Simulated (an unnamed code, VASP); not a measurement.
## SiO2 in VASP and in the unnamed code

```
Si O
1.0
     2.59897    0.00000    0.00000
    -1.29948    2.25077    0.00000
     0.00000    0.00000   28.12908
Si O
1 2
Cartesian
  0.0000 1.5005 9.0000
  1.2995 0.7503 10.0700
  1.2995 0.7503 7.9300
```

Alike in both runs: task single point; functional PBE; k mesh 12 × 12 × 1; occupations fermi-dirac, width 0.02 eV; no spin polarisation.

```csv
,VASP,unnamed code
version,VASP 6.6.1,unnamed code
potentials or method,"VASP PAW PBE potentials, release 64 (Si, O)","plane waves, PAW"
plane-wave cutoff (eV),520,420
valence electrons in the cell,16,16
```

The unnamed code gave:

| Item | Value |
| --- | --- |
| gap on the k mesh at the Fermi level (eV) | 3.51 |
| rms of the force components (eV/Å) | 0.346 |

Question: What did VASP give for the same quantities?

Answer: gap on the k mesh at the Fermi level (eV): 3.46; rms of the force components (eV/Å): 0.366.

Atom by atom the forces differ by 0.020 eV/Å (rms over components).

Run times:

- unnamed code: 4.2 s of wall time on 2 threads of an AMD EPYC 7R13 (Zen 3), started by `dft run input.yaml --threads 2 --pin off --max-ram 18432MiB --backend cpu --events-out ev --progress --plain --runs-dir out`.

Each run was timed once on a shared host, so it is rough. A run may also have computed things that aren't shown. The unnamed code was a development build. These times show the scale of the cost.
